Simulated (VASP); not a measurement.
Input of a VASP 6.6.1 run:

The input POSCAR:

```
TiO2
1.0
    4.4657400673      0.0000000000      0.0000000000
    0.0000000000      4.4657400673      0.0000000000
    0.0000000000      0.0000000000      2.9097386471
Ti O
2 4
Direct
    0.5000000000      0.5000000000      0.0000000000
    0.0000000000      0.0000000000      0.5000000000
    0.6973412390      0.6973412390      0.5000000000
    0.8026587610      0.1973412390      0.0000000000
    0.1973412390      0.8026587610      0.0000000000
    0.3026587610      0.3026587610      0.5000000000
```

File INCAR.step1:

```
  ALGO = Normal
  EDIFF = 1E-4
  ENCUT = 520
  GGA = PE
  ISMEAR = 0
  LASPH = True
  LCHARG = False
  LREAL = False
  LWAVE = True
  NBANDS = 33
  NELM = 80
  PREC = Accurate
  SIGMA = 0.02
```

Contents of INCAR.step2:

```
  ALGO = Normal
  EDIFF = 1E-7
  ENCUT = 520
  ISIF = 2
  ISMEAR = 0
  ISTART = 1
  LASPH = True
  LCHARG = False
  LMIXTAU = True
  LREAL = False
  LWAVE = False
  METAGGA = R2SCAN
  NBANDS = 33
  NELM = 80
  PREC = Accurate
  SIGMA = 0.02
```

Contents of KPOINTS:

```
k-points
0
Gamma
  6 6 10
```

Potentials or basis: VASP PAW PBE potentials, release 64 (Ti_sv, O).

Run with:

```console
$ cat potpaw_PBE.64/Ti_sv/POTCAR potpaw_PBE.64/O/POTCAR > POTCAR
$ cp INCAR.step1 INCAR
$ mpirun -np 1 vasp_std > vasp.out
$ cp INCAR.step2 INCAR
$ mpirun -np 1 vasp_std > vasp.out
```

Estimate the band gap on the k mesh.

2.34 eV.

Predict the largest force.

0.027 eV/Å.

Stress tensor (GPa, compression positive):
```
21.39  0.00  0.00
 0.00 21.39  0.00
 0.00  0.00 21.99
```

Caveat: the cell stands under pressure; the PAW data sets were made with another functional, which shifts forces and pressure a little. A k mesh can miss the band edges.

Time and hardware: the r2SCAN single point behind this (6 atoms in its input) took 22 min on one MPI rank of AMD EPYC 7571. The host was shared with other jobs, which can slow a run.
